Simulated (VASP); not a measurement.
# BN (P6_3/mmc) in VASP: notebook, part 2 of 2

VASP 6.6.1. Earlier steps stand in the parts before.

### 5 Single point, r2SCAN

This run uses another cell than the first one, of 8.75 Å³/atom.

Contents of POSCAR:

```
BN
1.0
    2.4490755753      0.0000000000      0.0000000000
   -1.2245377877      2.1209616640      0.0000000000
    0.0000000000      0.0000000000      6.7383601800
B N
2 2
Direct
    0.3333333333      0.6666666667      0.2500000000
    0.6666666667      0.3333333333      0.7500000000
    0.3333333333      0.6666666667      0.7500000000
    0.6666666667      0.3333333333      0.2500000000
```

Contents of INCAR.step1:

```
SYSTEM = BN
ALGO = Normal
EDIFF = 1E-5
ENCUT = 660
GGA = PE
GGA_COMPAT = .FALSE.
ISMEAR = -1
LASPH = .TRUE.
LCHARG = .FALSE.
LREAL = .FALSE.
LWAVE = .TRUE.
NBANDS = 16
NELM = 120
PREC = Accurate
SIGMA = 0.02
```

Contents of INCAR.step2:

```
SYSTEM = BN
ALGO = Normal
EDIFF = 1E-6
ENCUT = 660
GGA_COMPAT = .FALSE.
ISIF = 2
ISMEAR = -1
ISTART = 1
LASPH = .TRUE.
LCHARG = .FALSE.
LMIXTAU = .TRUE.
LREAL = .FALSE.
LWAVE = .FALSE.
METAGGA = R2SCAN
NBANDS = 16
NELM = 120
PREC = Accurate
SIGMA = 0.02
```

Contents of KPOINTS:

```
k-points
0
G
  12 12 4
  0 0 0
```

Potentials or basis: VASP PAW PBE potentials, release 64 (B, N).

The run is started by

```bash
cat potpaw_PBE.64/B/POTCAR potpaw_PBE.64/N/POTCAR > POTCAR
cp INCAR.step1 INCAR
mpirun -np 1 vasp_std > vasp.out
cp INCAR.step2 INCAR
mpirun -np 1 vasp_std > vasp.out
```

OUTCAR:

```text
SYSTEM = BN
   EDIFF = 1E-6
   ENCUT = 660
   ISIF = 2
   ISMEAR = -1
   ISTART = 1
   LASPH = .TRUE.
   LREAL = .FALSE.
   METAGGA = R2SCAN
   NELM = 120
   PREC = Accurate

 ion  position               nearest neighbor table
   1  0.333  0.667  0.250-   4 1.41   4 1.41   4 1.41
   2  0.667  0.333  0.750-   3 1.41   3 1.41   3 1.41
   3  0.333  0.667  0.750-   2 1.41   2 1.41   2 1.41
   4  0.667  0.333  0.250-   1 1.41   1 1.41   1 1.41

  LATTYP: Found a hexagonal cell.
 ALAT       =     2.4490755753
 C/A-ratio  =     2.7513892376

[... 654 lines left out ...]
  Direction    XX          YY          ZZ          XY          YZ          ZX
  --------------------------------------------------------------------------------------
  -------------------------------------------------------------------------------------
  Total        5.6569993      5.6569993      0.0820054     -0.0000000      0.0000000      0.0000000
  in kB      258.9449712    258.9449712      3.7537390     -0.0000000      0.0000000      0.0000000
  external PRESSURE =     173.8812271 kB  Pullay stress =       0.0000000 kB

 VOLUME and BASIS-vectors are now :
 -----------------------------------------------------------------------------
  energy-cutoff  :      660.00
  volume of cell :       35.00
      direct lattice vectors                 reciprocal lattice vectors
     2.449075575  0.000000000  0.000000000     0.408317330  0.235742120  0.000000000
    -1.224537788  2.120961664  0.000000000     0.000000000  0.471484241  0.000000000
     0.000000000  0.000000000  6.738360180     0.000000000  0.000000000  0.148404059

 POSITION                                       TOTAL-FORCE (eV/Angst)
 -----------------------------------------------------------------------------------
     -0.00000      1.41397      1.68459        -0.000000      0.000000     -0.000000
      1.22454      0.70699      5.05377        -0.000000     -0.000000     -0.000000
     -0.00000      1.41397      5.05377         0.000000     -0.000000      0.000000
      1.22454      0.70699      1.68459         0.000000      0.000000      0.000000
 -----------------------------------------------------------------------------------
    total drift:                               -0.000000      0.000000      0.000000

  FREE ENERGIE OF THE ION-ELECTRON SYSTEM (eV)
  ---------------------------------------------------
  free  energy   TOTEN  =       -38.4778534810 eV

  energy  without entropy=      -38.4778534810  energy(sigma->0) =      -38.47785348
```

OSZICAR.step1:

```text
N       E                     dE             d eps       ncg     rms          rms(c)
DAV:   1     0.705160099875E+02    0.70516E+02   -0.92255E+03  1824   0.113E+03
DAV:   2    -0.347087365377E+02   -0.10522E+03   -0.94701E+02  2504   0.275E+02
DAV:   3    -0.390638022806E+02   -0.43551E+01   -0.43321E+01  2432   0.563E+01
DAV:   4    -0.390917317314E+02   -0.27929E-01   -0.27924E-01  2216   0.467E+00
DAV:   5    -0.390919742158E+02   -0.24248E-03   -0.24248E-03  2424   0.418E-01    0.119E+01
DAV:   6    -0.354671270853E+02    0.36248E+01   -0.54774E+00  2432   0.199E+01    0.536E+00
DAV:   7    -0.350999195096E+02    0.36721E+00   -0.72664E-01  2408   0.640E+00    0.329E+00
DAV:   8    -0.350151599961E+02    0.84760E-01   -0.25809E-01  2312   0.355E+00    0.508E-01
DAV:   9    -0.350098809150E+02    0.52791E-02   -0.18314E-02  2072   0.120E+00    0.217E-01
DAV:  10    -0.350109346972E+02   -0.10538E-02   -0.13859E-03  2080   0.287E-01    0.374E-02
DAV:  11    -0.350110482428E+02   -0.11355E-03   -0.12244E-04  2248   0.944E-02    0.287E-02
DAV:  12    -0.350110599932E+02   -0.11750E-04   -0.33218E-05  1952   0.426E-02    0.307E-03
DAV:  13    -0.350110600882E+02   -0.95009E-07   -0.89590E-07  1432   0.760E-03
   1 F= -.35011060E+02 E0= -.35011060E+02  d E =-.278488E-11
```

It took 2.2 min on 1 thread of Intel Xeon 8259CL, shared host; peak memory 0.19 GiB.

Results:

```
Free energy            : -38.4779 eV
Pressure               : 17.4 GPa
Band gap on the k mesh : 5.01 eV (least direct gap 5.54 eV)
```

Stress tensor (GPa, compression positive):
```
25.89  0.00  0.00
 0.00 25.89  0.00
 0.00  0.00  0.38
```

Levels at points of the mesh, in eV from the valence-band top:
```
           k point  band 6  band 7  band 8  band 9  band 10  band 11
(0.00, 0.00, 0.00)   -1.28   -1.25   -1.25    5.49    11.04    12.88
(0.50, 0.00, 0.00)   -4.34   -1.45   -0.54    5.01     6.41    10.81
(0.00, 0.00, 0.50)   -1.26   -1.26   -1.26    7.97     7.97    12.93
(0.50, 0.00, 0.50)   -4.37   -0.98   -0.98    5.48     5.48    11.34
```

Caveat: the stress differs along the axes, from 0 to 26 GPa; the PAW data sets were made with another functional, which shifts forces and pressure a little.

### 6 Summary

| level | potentials or basis | cell | cutoff (eV) | gap on the mesh (eV) | pressure (GPa) |
| --- | --- | --- | --- | --- | --- |
| LDA | VASP PAW LDA potentials, release 64 (B, N) | a = 2.488, b = 2.488, c = 6.502 Å, angles 90.0, 90.0, 120.0°, 4 atoms | 600 | 4.06 | 0.5 |
| PBEsol | VASP PAW PBE potentials, release 64 (B, N) | a = 2.504, b = 2.504, c = 7.011 Å, angles 90.0, 90.0, 120.0°, 4 atoms | 600 | 4.26 | 0.3 |
| PBE | VASP PAW PBE potentials, release 64 (B, N) | a = 2.512, b = 2.512, c = 8.375 Å, angles 90.0, 90.0, 120.0°, 4 atoms | 600 | 4.39 | 0.1 |
| r2SCAN | VASP PAW PBE potentials, release 64 (B, N) | a = 2.449, b = 2.449, c = 6.738 Å, angles 90.0, 90.0, 120.0°, 4 atoms | 660 | 5.01 | 17.4 |

Alike in all rows: task single point; no spin polarisation; k mesh 12 × 12 × 4; smearing fermi-dirac 0.02 eV.

Caveats: the PAW data sets were made with another functional, which shifts forces and pressure a little (at least some runs); this functional lacks dispersion, which binds layers or chains, so the pressure and a relaxed spacing across them are unreliable (at least some runs); the stress differs along the axes, from 0 to 26 GPa (at least some runs).

Total energies depend on the potentials used, so only differences within one code and one set of settings carry meaning.
